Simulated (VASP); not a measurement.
# Al2BP (P3m1) in VASP: further runs, part 3 of 3

VASP 6.6.1.

## 5. Single point, PBE+D3(BJ)

This run uses another cell than the first one, of 15.19 Å³/atom.

INCAR

```
SYSTEM = Al2BP
PREC = Accurate ; ENCUT = 500
EDIFF = 1E-6 ; ISMEAR = 0
SIGMA = 0.1 ; LREAL = .FALSE.
LASPH = .TRUE. ; NELM = 120
ALGO = Normal ; ISIF = 2
LWAVE = .FALSE. ; LCHARG = .FALSE.
GGA = PE ; IVDW = 12
NBANDS = 15 ; GGA_COMPAT = .FALSE.
```

KPOINTS

```
regular mesh
0
G
  12 12 10
  0 0 0
```

POSCAR

```
Al2BP
1.0
    3.7014397512      0.0000000000      0.0000000000
   -1.8507198756      3.2055408551      0.0000000000
    0.0000000000      0.0000000000      5.1213381680
Al B P
2 1 1
Direct
    0.3333333333      0.6666666667      0.9361049252
    0.0000000000      0.0000000000      0.5336723473
    0.3333333333      0.6666666667      0.5269399313
    0.6666666667      0.3333333333      0.1442176162
```

Potentials or basis: VASP PAW PBE potentials, release 64 (Al, B, P).

Run with:

```
> cat potpaw_PBE.64/Al/POTCAR potpaw_PBE.64/B/POTCAR potpaw_PBE.64/P/POTCAR > POTCAR
> mpirun -np 1 vasp_std > vasp.out
```

OUTCAR:

```text
SYSTEM = Al2BP
   PREC = Accurate
   ENCUT = 500
   EDIFF = 1E-6
   ISMEAR = 0
   LREAL = .FALSE.
   LASPH = .TRUE.
   NELM = 120
   ISIF = 2
   GGA = PE
   IVDW = 12
 IVDW          = 12

 ion  position               nearest neighbor table
   1  0.333  0.667  0.936-   3 2.10   4 2.39   4 2.39   4 2.39   2 2.97   2 2.97   2 2.97
   2  0.000  0.000  0.534-   3 2.14   3 2.14   3 2.14   4 2.92   4 2.92   4 2.92   1 2.97   1 2.97
                             1 2.97
   3  0.333  0.667  0.527-   1 2.10   2 2.14   2 2.14   2 2.14
   4  0.667  0.333  0.144-   1 2.39   1 2.39   1 2.39   2 2.92   2 2.92   2 2.92

  LATTYP: Found a hexagonal cell.
 ALAT       =     3.7014397512
 C/A-ratio  =     1.3836070589

  Lattice vectors:

 A1 = (   3.7014397512,   0.0000000000,   0.0000000000)
 A2 = (  -1.8507198756,   3.2055408551,   0.0000000000)
 A3 = (   0.0000000000,   0.0000000000,   5.1213381680)

Analysis of symmetry for initial positions (statically):
=====================================================================
 Subroutine PRICEL returns:
 Original cell was already a primitive cell.

 Routine SETGRP: Setting up the symmetry group for a
 hexagonal supercell.

 Subroutine GETGRP returns: Found  6 space group operations
 (whereof  6 operations were pure point group operations)
 out of a pool of 24 trial point group operations.

The static configuration has the point symmetry C_3v.

Analysis of symmetry for dynamics (positions and initial velocities):
=====================================================================
 Subroutine PRICEL returns:
 Original cell was already a primitive cell.

 Routine SETGRP: Setting up the symmetry group for a
 hexagonal supercell.

 Subroutine GETGRP returns: Found  6 space group operations
 (whereof  6 operations were pure point group operations)
 out of a pool of 24 trial point group operations.

The dynamic configuration has the point symmetry C_3v.

 Subroutine INISYM returns: Found  6 space group operations
 (whereof  6 operations are pure point group operations),
[... 133 lines left out ...]
  energy-cutoff  :      500.00
  volume of cell :       60.77
 maximum number of plane-waves:      1561
 NGX is ok and might be reduce to    28
   NGX = 13   NGY = 13   NGZ = 19

 number of electron      13.9999999 magnetization

 Free energy of the ion-electron system (eV)
  ---------------------------------------------------
  ext. energy  EPLUGINS =         0.00000000
  ---------------------------------------------------
  free energy    TOTEN  =       -18.16912128 eV

  energy without entropy =      -18.15920491  energy(sigma->0) =      -18.16416310

 E-fermi :   6.5354     XC(G=0): -10.1764

 val. band max:        6.5326772399   @ k =   0.0833   0.0833   0.5000
 cond. band min:       6.5375975002   @ k =   0.3333   0.0833   0.2000
 fundamental gap:      0.0049202603
 Fermi energy:         6.5354448793

 k-point     1 :       0.0000    0.0000    0.0000
  band No.  band energies     occupation
      1      -6.1433      2.00000
      2      -1.4237      2.00000
      3       0.6160      2.00000
      4       5.3145      2.00000
      5       5.3145      2.00000
      6       6.7048      0.01663
      7       6.7048      0.01663
      8       8.3918      0.00000
      9      10.2004      0.00000
     10      10.5026      0.00000
     11      11.2327      0.00000
     12      11.2327      0.00000
     13      13.6544      0.00000
     14      13.7993      0.00000
[... 401 lines left out ...]
      2      -1.4865      2.00000
      3       1.2776      2.00000
      4       3.4888      2.00000
      5       4.6249      2.00000
      6       5.6075      2.00000
      7       6.9425      0.00000
      8       8.3201      0.00000
      9       9.4087      0.00000
     10      11.2161      0.00000
     11      11.5889      0.00000
     12      11.7144      0.00000
     13      12.3211      0.00000
     14      13.5412      0.00000
     15      13.7016      0.00000

 [... further k-points ...]

------------------------ aborting loop because EDIFF is reached ----------------------------------------

 Edisp (eV)   -1.21633

 E8    (eV) :    -0.5006

  FORCE on cell =-STRESS in cart. coord.  units (eV):
  Direction    XX          YY          ZZ          XY          YZ          ZX
  --------------------------------------------------------------------------------------
  -------------------------------------------------------------------------------------
  Total      -0.03081    -0.03081    -0.02821     0.00000     0.00000     0.00000
  in kB      -0.81233    -0.81233    -0.74376     0.00000     0.00000     0.00000
  external pressure =       -0.79 kB  Pullay stress =        0.00 kB

 VOLUME and BASIS-vectors are now :
 -----------------------------------------------------------------------------
  energy-cutoff  :      500.00
  volume of cell :       60.77
      direct lattice vectors                 reciprocal lattice vectors
     3.701439751  0.000000000  0.000000000     0.270165143  0.155979918  0.000000000
    -1.850719876  3.205540855  0.000000000     0.000000000  0.311959836  0.000000000
     0.000000000  0.000000000  5.121338168     0.000000000  0.000000000  0.195261466

 POSITION                                       TOTAL-FORCE (eV/Angst)
 -----------------------------------------------------------------------------------
     -0.00000      2.13703      4.79411         0.000000     -0.000000      0.002538
      0.00000      0.00000      2.73312         0.000000     -0.000000      0.000685
     -0.00000      2.13703      2.69864        -0.000000      0.000000     -0.004337
      1.85072      1.06851      0.73859         0.000000     -0.000000      0.001114
 -----------------------------------------------------------------------------------
    total drift:                                0.000000     -0.000000      0.000585

  FREE ENERGIE OF THE ION-ELECTRON SYSTEM (eV)
  ---------------------------------------------------
  free  energy   TOTEN  =       -19.3854561892 eV

  energy  without entropy=      -19.3755398224  energy(sigma->0) =      -19.38049801
```

OSZICAR:

```text
N       E                     dE             d eps       ncg     rms          rms(c)
DAV:   1     0.206597654742E+02    0.20660E+02   -0.52999E+03  4860   0.750E+02
DAV:   2    -0.178667921712E+02   -0.38527E+02   -0.35410E+02  6522   0.119E+02
DAV:   3    -0.195554451133E+02   -0.16887E+01   -0.16744E+01  6590   0.230E+01
DAV:   4    -0.195702497063E+02   -0.14805E-01   -0.14801E-01  5833   0.266E+00
DAV:   5    -0.195704857899E+02   -0.23608E-03   -0.23608E-03  6716   0.344E-01    0.656E+00
DAV:   6    -0.182237590835E+02    0.13467E+01   -0.49221E+00  6190   0.106E+01    0.310E+00
DAV:   7    -0.181786862317E+02    0.45073E-01   -0.58999E-01  6022   0.397E+00    0.173E+00
DAV:   8    -0.181697814348E+02    0.89048E-02   -0.79699E-02  6645   0.139E+00    0.718E-01
DAV:   9    -0.181691201825E+02    0.66125E-03   -0.97105E-03  6533   0.507E-01    0.285E-01
DAV:  10    -0.181691141441E+02    0.60384E-05   -0.18477E-03  5777   0.252E-01    0.608E-02
DAV:  11    -0.181691126271E+02    0.15170E-05   -0.79504E-05  6351   0.557E-02    0.335E-02
DAV:  12    -0.181691213985E+02   -0.87713E-05   -0.20231E-05  5805   0.258E-02    0.578E-03
DAV:  13    -0.181691212787E+02    0.11976E-06   -0.10522E-06  4621   0.583E-03
   1 F= -.19385456E+02 E0= -.19380498E+02  d E =-.991637E-02
```

stdout:

```text
POSCAR found type information on POSCAR AlB P
 POSCAR found :  3 types and       4 ions
 scaLAPACK will be used
 LDA part: xc-table for (Slater+PW92), standard interpolation
 POSCAR, INCAR and KPOINTS ok, starting setup
 FFT: planning ... GRIDC
 FFT: planning ... GRID_SOFT
 FFT: planning ... GRID
 WAVECAR not read
 entering main loop
```

Run time: 75 s. Hardware: 1 thread of Intel Xeon 8481C, shared host; peak memory 0.29 GiB.

Results:

- Free energy: -19.3855 eV
- Pressure: -0.1 GPa
- Largest force: 0.004 eV/Å
- Band gap on the k mesh: zero (bands 7 and 8 overlap by 2.81 eV)
- Dispersion energy per atom: -0.304 eV

Forces in eV/Å, atoms in the order of the input:
```
Al   0.000  0.000  0.003
Al   0.000  0.000  0.001
B    0.000  0.000 -0.004
P    0.000  0.000  0.001
```

Levels at points of the mesh, in eV from the Fermi level:
```csv
k point,band 3,band 4,band 5,band 6,band 7,band 8,band 9,band 10,band 11,band 12
"(0.00, 0.00, 0.00)",-5.92,-1.22,-1.22,0.17,0.17,1.86,3.66,3.97,4.70,4.70
"(0.50, 0.00, 0.00)",-5.07,-3.88,-3.09,-3.05,-1.99,0.24,1.01,3.46,4.77,5.19
"(0.00, 0.00, 0.50)",-2.11,-0.92,-0.92,-0.79,0.03,0.03,3.57,3.96,3.96,4.87
"(0.50, 0.00, 0.50)",-6.75,-5.86,-2.47,-1.17,-0.62,-0.06,1.81,3.63,4.97,5.34
```

## 6. The runs side by side

```tsv
task	cell	k mesh	gap on the mesh (eV)	pressure (GPa)	largest force (eV/Å)
single point	a = 3.705, b = 3.705, c = 5.146 Å, angles 90.0, 90.0, 120.0°, 4 atoms, atomic positions A	6 × 6 × 4	none	0.0	0.01
relaxation of cell and atoms	relaxed from a = 3.845, b = 3.845, c = 8.105 Å, angles 90.0, 90.0, 120.0°, 4 atoms, atomic positions B	6 × 6 × 2	none	0.2	0.04
single point	a = 3.845, b = 3.845, c = 8.105 Å, angles 90.0, 90.0, 120.0°, 4 atoms, atomic positions B	6 × 6 × 2	none	-4.1	0.18
single point	a = 3.701, b = 3.701, c = 5.121 Å, angles 90.0, 90.0, 120.0°, 4 atoms, atomic positions C	12 × 12 × 10	none	-0.1	-
```

Alike in all rows: level PBE+D3(BJ); potentials or basis VASP PAW PBE potentials, release 64 (Al, B, P); no spin polarisation; cutoff (eV) 500; smearing gaussian 0.1 eV.

Caveats: some runs use coarse meshes; the volume moved by over 15 % at a fixed basis, so the end points are rough (at least some runs).

Absolute energies hang on the potentials; compare differences alone.

The gap in the log of VASP goes by the Fermi energy; the results here count the filled bands.